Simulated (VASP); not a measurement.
A run of VASP 6.6.1:

Contents of INCAR:

```
SYSTEM = SiW8C8
PREC = Accurate
ENCUT = 520
EDIFF = 1E-6
ISMEAR = 0
SIGMA = 0.05
LREAL = Auto
LASPH = .True.
NELM = 60
ALGO = Normal
ISIF = 2
LWAVE = .False.
LCHARG = .False.
GGA = PE
NBANDS = 88
```

The input KPOINTS:

```
regular mesh
0
Gamma
  3 3 1
  0 0 0
```

File POSCAR:

```
SiW8C8
1.0
    5.7975800000      0.0000000000      0.0000000000
   -2.8987900000      5.0208520000      0.0000000000
    0.0000000000      0.0000000000     17.2532800000
W C Si
8 8 1
Direct
    0.0000000000      0.0000000000      0.0579600000
    0.0000732059      0.0000312833      0.2283248371
    0.0000000000      0.5000000000      0.0579600000
   -0.0006690796      0.4998202388      0.2215975257
    0.5000000000      0.0000000000      0.0579600000
    0.5003510780      0.0008980287      0.2215763483
    0.5000000000      0.5000000000      0.0579600000
    0.5004209329      0.4996733358      0.2216033342
    0.3309751503      0.1655778688      0.1352066388
    0.3372355517      0.1681821369      0.2978560656
    0.3332768018      0.6667178856      0.1335570118
    0.3334540825      0.6664227462      0.2855627397
    0.8345288909      0.1655820666      0.1352031499
    0.8313086673      0.1682618465      0.2978470029
    0.8344894487      0.6690563589      0.1352259187
    0.8314749732      0.6624900892      0.2978392601
    0.6666959305      0.3328358668      0.3501484128
```

Potentials or basis: VASP PAW PBE potentials, release 64 (W_sv, C, Si).

Launch:

```bash
$ cat potpaw_PBE.64/W_sv/POTCAR potpaw_PBE.64/C/POTCAR potpaw_PBE.64/Si/POTCAR > POTCAR
$ mpirun -np 1 vasp_std > vasp.out
```

Hardware: 1 thread of AMD EPYC 9R45 96-Core Processor (Zen 5), with other jobs on the host.

How long does it take, and how much memory?

Run time: 7.7 min on 1 thread of AMD EPYC 9R45 96-Core Processor (Zen 5), on a shared host, peak memory 0.65 GiB. Counts: scf iterations 29, k points 5.
